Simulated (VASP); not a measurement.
# MgO in VASP: a series of runs

The runs below take MgO through single point, with LDA.

Everything below comes from runs of VASP 6.6.1. Logs are shortened: lines on timing, memory, paths and dates and some standing lists are left out, and cuts for length are marked.

**1. The cell of the first run**

The cell holds a slab with vacuum, 2 atoms: a = 3.245 Å, b = 3.245 Å, c = 28.000 Å, α = 90.00°, β = 90.00°, γ = 120.00°.

**2. Single point, LDA**

INCAR reads:

```
PREC     = Accurate       # precision mode
ENCUT    = 520            # plane-wave cutoff, eV
EDIFF    = 1E-6           # SCF threshold, eV
ISMEAR   = 0              # smearing method
SIGMA    = 0.1            # smearing width, eV
LREAL    = False          # projectors in reciprocal space
LASPH    = True           # aspherical terms in the spheres
NELM     = 120            # most SCF steps
ALGO     = Normal         # electronic algorithm
ISIF     = 2              # what is computed and relaxed
LWAVE    = False          # write WAVECAR
LCHARG   = False          # write CHGCAR
LDIPOL   = True         
IDIPOL   = 3            
DIPOL    = 0.5 0.5 0.500
GGA      = CA             # functional
NBANDS   = 11             # bands
GGA_COMPAT= False        
NELMDL   = -8
```

KPOINTS reads:

```
Automatic mesh
0
Gamma
  6 6 1
```

POSCAR reads:

```
MgO
1.0
    3.2448949997      0.0000000000      0.0000000000
   -1.6224474999      2.8101615024      0.0000000000
    0.0000000000      0.0000000000     28.0000000000
Mg O
1 1
Direct
    0.3333333333      0.6666666667      0.5000000406
    0.6666666667      0.3333333333      0.4999999594
```

Potentials or basis: VASP PAW LDA potentials, release 64 (Mg, O).

The run is started by

```sh
> cat potpaw_LDA.64/Mg/POTCAR potpaw_LDA.64/O/POTCAR > POTCAR
> mpirun -np 1 vasp_std > vasp.out
```

OUTCAR:

```text
PREC = Accurate
   ENCUT = 520
   EDIFF = 1E-6
   ISMEAR = 0
   LREAL = False
   LASPH = True
   NELM = 120
   ISIF = 2
   GGA = CA
   NELMDL = -8

 ion  position               nearest neighbor table
   1  0.333  0.667  0.500-   2 1.87   2 1.87   2 1.87
   2  0.667  0.333  0.500-   1 1.87   1 1.87   1 1.87

  LATTYP: Found a hexagonal cell.
 ALAT       =     3.2448949997
 C/A-ratio  =     8.6289386876

  Lattice vectors:

 A1 = (   3.2448949997,   0.0000000000,   0.0000000000)
 A2 = (  -1.6224474999,   2.8101615024,   0.0000000000)
 A3 = (   0.0000000000,   0.0000000000,  28.0000000000)

Analysis of symmetry for initial positions (statically):
=====================================================================
 Subroutine PRICEL returns:
 Original cell was already a primitive cell.

 Routine SETGRP: Setting up the symmetry group for a
 hexagonal supercell.

 Subroutine GETGRP returns: Found 12 space group operations
 (whereof 12 operations were pure point group operations)
 out of a pool of 24 trial point group operations.

The static configuration has the point symmetry D_3h.

Analysis of symmetry for dynamics (positions and initial velocities):
=====================================================================
 Subroutine PRICEL returns:
 Original cell was already a primitive cell.

 Routine SETGRP: Setting up the symmetry group for a
 hexagonal supercell.

 Subroutine GETGRP returns: Found 12 space group operations
 (whereof 12 operations were pure point group operations)
 out of a pool of 24 trial point group operations.

The dynamic configuration has the point symmetry D_3h.

 Subroutine INISYM returns: Found 12 space group operations
 (whereof 12 operations are pure point group operations),
 and found     1 'primitive' translations

----------------------------------------------------------------------------------------

                                     Primitive cell

  volume of cell :     255.3230

  direct lattice vectors                    reciprocal lattice vectors
     3.244895000  0.000000000  0.000000000     0.308176382  0.177925717  0.000000000
    -1.622447500  2.810161502  0.000000000     0.000000000  0.355851434  0.000000000
     0.000000000  0.000000000 28.000000000     0.000000000  0.000000000  0.035714286

  length of vectors
     3.244895000  3.244895000 28.000000000     0.355851434  0.355851434  0.035714286

  position of ions in fractional coordinates (direct lattice)
     0.333333333  0.666666667  0.500000041
     0.666666667  0.333333333  0.499999959

  ion indices of the primitive-cell ions
   primitive index   ion index
                 1           1
                 2           2

----------------------------------------------------------------------------------------

 KPOINTS: Automatic mesh

Automatic generation of k-mesh.
 Grid dimensions read from file:
 generate k-points for:    6    6    1

 Generating k-lattice:

  Cartesian coordinates                     Fractional coordinates (reciprocal lattice)
     0.051362730  0.029654286  0.000000000     0.166666667  0.000000000  0.000000000
     0.000000000  0.059308572  0.000000000     0.000000000  0.166666667  0.000000000
     0.000000000  0.000000000  0.035714286     0.000000000  0.000000000  1.000000000

  Length of vectors
     0.059308572  0.059308572  0.035714286

  Shift w.r.t. Gamma in fractional coordinates (k-lattice)
     0.000000000  0.000000000  0.000000000

 Subroutine IBZKPT returns following result:
 ===========================================

 Found      7 irreducible k-points:

 Following reciprocal coordinates:
            Coordinates               Weight
  0.000000  0.000000  0.000000      1.000000
  0.166667  0.000000  0.000000      6.000000
  0.333333 -0.000000  0.000000      6.000000
  0.500000  0.000000  0.000000      3.000000
  0.166667  0.166667  0.000000      6.000000
  0.333333  0.166667  0.000000     12.000000
  0.333333  0.333333  0.000000      2.000000
   k-points           NKPTS =      7   k-points in BZ     NKDIM =      7   number of bands    NBANDS=     11
   number of dos      NEDOS =    301   number of ions     NIONS =      2
   total plane-waves  NPLWV = 120960
   dimension x,y,z NGX =    24 NGY =   24 NGZ =  210
   dimension x,y,z NGXF=    48 NGYF=   48 NGZF=  420
   ions per type =               1   1
   NGX,Y,Z   is equivalent  to a cutoff of  12.30, 12.30, 12.47 a.u.
   NGXF,Y,Z  is equivalent  to a cutoff of  24.59, 24.59, 24.94 a.u.
 SYSTEM =  unknown system
   PREC   = accura    normal or accurate (medium, high low for compatibility)
   ISTART =      0    job   : 0-new  1-cont  2-samecut
   ICHARG =      2    charge: 1-file 2-atom 10-const
   ISPIN  =      1    spin polarized calculation?
   LNONCOLLINEAR =      F non collinear calculations
   LSORBIT =      F    spin-orbit coupling
   LASPH  =      T    aspherical Exc in radial PAW
   ENCUT  =  520.0 eV  38.22 Ry    6.18 a.u.   6.03  6.03 52.06*2*pi/ulx,y,z
   NELM   =    120;   NELMIN=  2; NELMDL= -8     # of ELM steps
   EDIFF  = 0.1E-05   stopping-criterion for ELM
   LREAL  =      F    real-space projection
   EDIFFG = 0.1E-04   stopping-criterion for IOM
   NSW    =      0    number of steps for IOM
   IBRION =     -1    ionic relax: 0-MD 1-quasi-New 2-CG
   NFREE  =      0    steps in history (QN), initial steepest desc. (CG)
   ISIF   =      2    stress and relaxation
   ISYM   =      2    0-nonsym 1-usesym 2-fastsym
   POTIM  = 0.5000    time-step for ionic-motion
   TEBEG  =    0.0;   TEEND  =   0.0 temperature during run
   PSTRESS=    0.0 pullay stress
   NELECT =       8.0000    total number of electrons
   NUPDOWN=      -1.0000    fix difference up-down
   EMIN   =  10.00;   EMAX   =-10.00  energy-range for DOS
   EFERMI =   0.00;   METHOD = LEGACY
   ISMEAR =     0;   SIGMA  =   0.10  broadening in eV -4-tet -1-fermi 0-gaus
   EFERMI_NEDOS =   21; number of points for ismear=-14 and -15
   IALGO  =     38    algorithm
   IMIX   =      4    mixing-type and parameters
     AMIX     =   0.40;   BMIX     =  1.00
     AMIX_MAG =   1.60;   BMIX_MAG =  1.00
  volume/ion in A,a.u.               =     127.66       861.50
  Fermi-wavevector in a.u.,A,eV,Ry     =   0.516109  0.975305  3.624165  0.266369
  Thomas-Fermi vector in A             =   1.531880
   LORBIT       =      0    0 simple, 1 ext, 2 COOP (PROOUT), +10 PAW based schemes
   GGA     = CA    functional components
   LHFCALC =     F    Hartree Fock is set to
   AEXX    =    0.0000 exact exchange contribution
   IVDW    =     0    specifies the selected vdW correction
   LEPSILON=     F    determine dielectric tensor
   LRPA    =     F    only Hartree local field effects (RPA)
 non-spin polarized calculation
 Gauss-broadening in eV      SIGMA  =   0.10
  energy-cutoff  :      520.00
  volume of cell :      255.32
 maximum number of plane-waves:      6942
   NGX = 13   NGY = 13   NGZ =105

 dipolmoment           0.000000      0.000000     -0.000000 electrons x Angstroem

 number of electron       8.0000003 magnetization

 dipolmoment           0.000000      0.000000      0.000004 electrons x Angstroem

 Free energy of the ion-electron system (eV)
  ---------------------------------------------------
  ext. energy  EPLUGINS =         0.00000000
  ---------------------------------------------------
  free energy    TOTEN  =       -12.04725515 eV

  energy without entropy =      -12.04725515  energy(sigma->0) =      -12.04725515

 E-fermi :  -4.8708     XC(G=0):  -1.4201

 val. band max:       -5.3467515757   @ k =   0.3333   0.3333   0.0000
 cond. band min:      -1.8307449201   @ k =   0.0000   0.0000   0.0000
 fundamental gap:      3.5160066556
 Fermi energy:        -4.8707651492

 k-point     1 :       0.0000    0.0000    0.0000
  band No.  band energies     occupation
      1     -20.4371      2.00000
      2      -6.3738      2.00000
      3      -5.6579      2.00000
      4      -5.6579      2.00000
      5      -1.8307      0.00000
      6       0.0067      0.00000
      7       0.6021      0.00000
      8       0.9208      0.00000
      9       0.9945      0.00000
     10       1.7818      0.00000
     11       1.8773      0.00000

 k-point     2 :       0.1667    0.0000    0.0000
  band No.  band energies     occupation
      1     -20.3218      2.00000
      2      -6.3328      2.00000
      3      -6.1684      2.00000
      4      -5.7162      2.00000
      5      -1.0465      0.00000
      6       0.3916      0.00000
      7       1.1367      0.00000
      8       1.4256      0.00000
      9       1.5515      0.00000
     10       2.2561      0.00000
     11       2.4447      0.00000

 k-point     3 :       0.3333   -0.0000    0.0000
  band No.  band energies     occupation
      1     -20.0811      2.00000
      2      -7.3401      2.00000
      3      -5.8285      2.00000
      4      -5.7144      2.00000
      5       0.6668      0.00000
      6       1.4012      0.00000
      7       2.7262      0.00000
      8       2.9437      0.00000
      9       3.1481      0.00000
     10       3.6714      0.00000
     11       4.0245      0.00000

 k-point     4 :       0.5000    0.0000    0.0000
  band No.  band energies     occupation
      1     -19.9552      2.00000
      2      -7.7599      2.00000
      3      -5.8827      2.00000
      4      -5.4605      2.00000
      5       2.2946      0.00000
      6       2.6425      0.00000
      7       3.1771      0.00000
      8       4.4618      0.00000
      9       5.3083      0.00000
     10       5.3690      0.00000
     11       5.5067      0.00000

 k-point     5 :       0.1667    0.1667    0.0000
  band No.  band energies     occupation
      1     -20.1431      2.00000
      2      -7.0101      2.00000
      3      -5.9361      2.00000
      4      -5.8358      2.00000
      5       0.1722      0.00000
      6       1.0987      0.00000
      7       2.1988      0.00000
      8       2.4395      0.00000
      9       2.6307      0.00000
     10       3.2084      0.00000
     11       3.5293      0.00000

 k-point     6 :       0.3333    0.1667    0.0000
  band No.  band energies     occupation
      1     -19.9575      2.00000
      2      -7.4949      2.00000
      3      -6.2455      2.00000
      4      -5.4693      2.00000
      5       2.1547      0.00000
      6       2.2820      0.00000
      7       4.2804      0.00000
      8       4.3487      0.00000
      9       4.4399      0.00000
     10       4.7307      0.00000
     11       4.9574      0.00000

 k-point     7 :       0.3333    0.3333    0.0000
  band No.  band energies     occupation
      1     -19.8961      2.00000
      2      -7.1010      2.00000
      3      -6.9661      2.00000
      4      -5.3468      2.00000
      5       3.4543      0.00000
      6       3.8891      0.00000
      7       3.9368      0.00000
      8       4.2302      0.00000
      9       5.4966      0.00000
     10       6.2683      0.00000
     11       6.8827      0.00000

------------------------ aborting loop because EDIFF is reached ----------------------------------------

 vacuum level on the upper side and lower side of the slab       (xc-potential included)        -0.009        -0.009

  FORCE on cell =-STRESS in cart. coord.  units (eV):
  Direction    XX          YY          ZZ          XY          YZ          ZX
  --------------------------------------------------------------------------------------
  -------------------------------------------------------------------------------------
  Total        0.0082040      0.0082040     -0.0203042     -0.0000000      0.0000000      0.0000000
  in kB        0.0514809      0.0514809     -0.1274112     -0.0000000      0.0000000      0.0000000
  external PRESSURE =      -0.0081498 kB  Pullay stress =       0.0000000 kB

 VOLUME and BASIS-vectors are now :
 -----------------------------------------------------------------------------
  energy-cutoff  :      520.00
  volume of cell :      255.32
      direct lattice vectors                 reciprocal lattice vectors
     3.244895000  0.000000000  0.000000000     0.308176382  0.177925717  0.000000000
    -1.622447500  2.810161502  0.000000000     0.000000000  0.355851434  0.000000000
     0.000000000  0.000000000 28.000000000     0.000000000  0.000000000  0.035714286

 POSITION                                       TOTAL-FORCE (eV/Angst)
 -----------------------------------------------------------------------------------
     -0.00000      1.87344     14.00000         0.000000     -0.000000      0.000000
      1.62245      0.93672     14.00000        -0.000000      0.000000      0.000000
 -----------------------------------------------------------------------------------
    total drift:                               -0.000000      0.000000      0.001623

  FREE ENERGIE OF THE ION-ELECTRON SYSTEM (eV)
  ---------------------------------------------------
  free  energy   TOTEN  =       -12.0472551494 eV

  energy  without entropy=      -12.0472551494  energy(sigma->0) =      -12.04725515

 vacuum level on the upper side and lower side of the slab         0.599         0.599
```

Wall time 27 s (1 thread of Intel Xeon 6975P-C, shared host); peak memory 0.26 GiB.

What came out:

| Property | Result |
| --- | --- |
| Free energy | -12.0473 eV |
| Band gap on the k mesh | 3.52 eV, indirect (least direct gap 3.83 eV) |

Levels at points of the mesh, in eV from the valence-band top:
```csv
k point,band 2,band 3,band 4,band 5,band 6,band 7
"(0.00, 0.00, 0.00)",-1.03,-0.31,-0.31,3.52,5.35,5.95
"(0.50, 0.00, 0.00)",-2.41,-0.54,-0.11,7.64,7.99,8.52
```

**3. Single point, LDA**

INCAR reads:

```
SYSTEM = MgO
PREC     = Accurate       ! precision mode
ENCUT    = 520            ! plane-wave cutoff, eV
EDIFF    = 1E-6           ! SCF threshold, eV
ISMEAR   = 0              ! smearing method
SIGMA    = 0.02           ! smearing width, eV
LREAL    = .FALSE.        ! projectors in reciprocal space
LASPH    = .TRUE.         ! aspherical terms in the spheres
NELM     = 120            ! most SCF steps
ALGO     = Normal         ! electronic algorithm
ISIF     = 2              ! what is computed and relaxed
LWAVE    = .FALSE.        ! write WAVECAR
LCHARG   = .TRUE.         ! write CHGCAR
LDIPOL   = .TRUE.       
IDIPOL   = 3            
DIPOL    = 0.5 0.5 0.500
GGA      = CA             ! functional
LELF     = .TRUE.         ! ELF
LVHAR    = .TRUE.       
LVACPOTAV= .TRUE.       
NBANDS   = 11             ! bands
GGA_COMPAT= .FALSE.      
NELMDL   = -8
```

KPOINTS reads:

```
Automatic mesh
0
G
  9 9 1
  0 0 0
```

POSCAR reads:

```
MgO
1.0
    3.2448949997      0.0000000000      0.0000000000
   -1.6224474999      2.8101615024      0.0000000000
    0.0000000000      0.0000000000     28.0000000000
Mg O
1 1
Direct
    0.3333333333      0.6666666667      0.5000000000
    0.6666666667      0.3333333333      0.5000000000
```

Potentials or basis: VASP PAW LDA potentials, release 64 (Mg, O).

The run is started by

```sh
> cat potpaw_LDA.64/Mg/POTCAR potpaw_LDA.64/O/POTCAR > POTCAR
> mpirun -np 1 vasp_std > vasp.out
```

Wall time 43 s (1 thread of Intel Xeon 6975P-C, shared host); peak memory 0.27 GiB.

Results (log left out):

```
Free energy                            : -12.0474 eV
Band gap on the k mesh                 : 3.52 eV, indirect (least direct gap 3.83 eV)
Ionisation potential of the upper face : 5.96 eV
```

Levels at points of the mesh, in eV from the valence-band top:
| k point | band 2 | band 3 | band 4 | band 5 | band 6 | band 7 |
| --- | --- | --- | --- | --- | --- | --- |
| (0.00, 0.00, 0.00) | -1.03 | -0.31 | -0.31 | 3.52 | 5.35 | 5.95 |

**4. Single point, LDA**

INCAR reads:

```
ALGO = Normal
DIPOL = 0.5 0.5 0.500
EDIFF = 1E-6
ENCUT = 520
GGA = CA
GGA_COMPAT = F
IDIPOL = 3
ISIF = 2
ISMEAR = 0
LASPH = T
LCHARG = F
LDIPOL = T
LREAL = F
LWAVE = F
NBANDS = 11
NELM = 120
NELMDL = -8
PREC = Accurate
SIGMA = 0.02
```

KPOINTS reads:

```
k-points
0
Gamma
  9 9 1
```

POSCAR reads:

```
MgO
1.0
    3.2448949997      0.0000000000      0.0000000000
   -1.6224474999      2.8101615024      0.0000000000
    0.0000000000      0.0000000000     28.0000000000
Mg O
1 1
Direct
    0.3333333333      0.6666666667      0.5000000406
    0.6666666667      0.3333333333      0.4999999594
```

Potentials or basis: VASP PAW LDA potentials, release 64 (Mg, O).

The run is started by

```sh
> cat potpaw_LDA.64/Mg/POTCAR potpaw_LDA.64/O/POTCAR > POTCAR
> mpirun -np 1 vasp_std > vasp.out
```

OUTCAR:

```text
EDIFF = 1E-6
   ENCUT = 520
   GGA = CA
   ISIF = 2
   ISMEAR = 0
   LASPH = T
   LREAL = F
   NELM = 120
   NELMDL = -8
   PREC = Accurate

 ion  position               nearest neighbor table
   1  0.333  0.667  0.500-   2 1.87   2 1.87   2 1.87
   2  0.667  0.333  0.500-   1 1.87   1 1.87   1 1.87

  LATTYP: Found a hexagonal cell.
 ALAT       =     3.2448949997
 C/A-ratio  =     8.6289386876

  Lattice vectors:

 A1 = (   3.2448949997,   0.0000000000,   0.0000000000)
 A2 = (  -1.6224474999,   2.8101615024,   0.0000000000)
[... 346 lines left out ...]
  FORCE on cell =-STRESS in cart. coord.  units (eV):
  Direction    XX          YY          ZZ          XY          YZ          ZX
  --------------------------------------------------------------------------------------
  -------------------------------------------------------------------------------------
  Total        0.0081587      0.0081587     -0.0207436     -0.0000000      0.0000000      0.0000000
  in kB        0.0511967      0.0511967     -0.1301679     -0.0000000      0.0000000      0.0000000
  external PRESSURE =      -0.0092581 kB  Pullay stress =       0.0000000 kB

 VOLUME and BASIS-vectors are now :
 -----------------------------------------------------------------------------
  energy-cutoff  :      520.00
  volume of cell :      255.32
      direct lattice vectors                 reciprocal lattice vectors
     3.244895000  0.000000000  0.000000000     0.308176382  0.177925717  0.000000000
    -1.622447500  2.810161502  0.000000000     0.000000000  0.355851434  0.000000000
     0.000000000  0.000000000 28.000000000     0.000000000  0.000000000  0.035714286

 POSITION                                       TOTAL-FORCE (eV/Angst)
 -----------------------------------------------------------------------------------
     -0.00000      1.87344     14.00000        -0.000000      0.000000      0.000000
      1.62245      0.93672     14.00000         0.000000     -0.000000      0.000000
 -----------------------------------------------------------------------------------
    total drift:                               -0.000000      0.000000      0.001623

  FREE ENERGIE OF THE ION-ELECTRON SYSTEM (eV)
  ---------------------------------------------------
  free  energy   TOTEN  =       -12.0473616458 eV

  energy  without entropy=      -12.0473616458  energy(sigma->0) =      -12.04736165

 vacuum level on the upper side and lower side of the slab         0.599         0.599
```

OSZICAR:

```text
N       E                     dE             d eps       ncg     rms          rms(c)
DAV:   1     0.669389841837E+02    0.66939E+02   -0.25629E+03   272   0.463E+02
DAV:   2    -0.554482438854E+01   -0.72484E+02   -0.61719E+02   423   0.973E+01
DAV:   3    -0.152894305965E+02   -0.97446E+01   -0.97362E+01   312   0.541E+01
[... 16 lines left out ...]
DAV:  20    -0.120473415225E+02   -0.68282E-04   -0.46292E-06   276   0.554E-03    0.637E-04
DAV:  21    -0.120473539735E+02   -0.12451E-04   -0.15363E-07   303   0.203E-03    0.928E-04
DAV:  22    -0.120473594254E+02   -0.54520E-05   -0.19606E-07   299   0.218E-03    0.355E-04
DAV:  23    -0.120473614348E+02   -0.20093E-05   -0.62550E-08   311   0.108E-03    0.212E-04
DAV:  24    -0.120473616458E+02   -0.21105E-06   -0.86519E-09   316   0.408E-04
   1 F= -.12047362E+02 E0= -.12047362E+02  d E =-.168741E-13
```

It took 36 s on 1 thread of Intel Xeon 6975P-C, shared host; peak memory 0.27 GiB.

What came out:

```yaml
Free_energy: -12.0474 eV
Band_gap_on_the_k_mesh: 3.52 eV, indirect (least direct gap 3.83 eV)
```
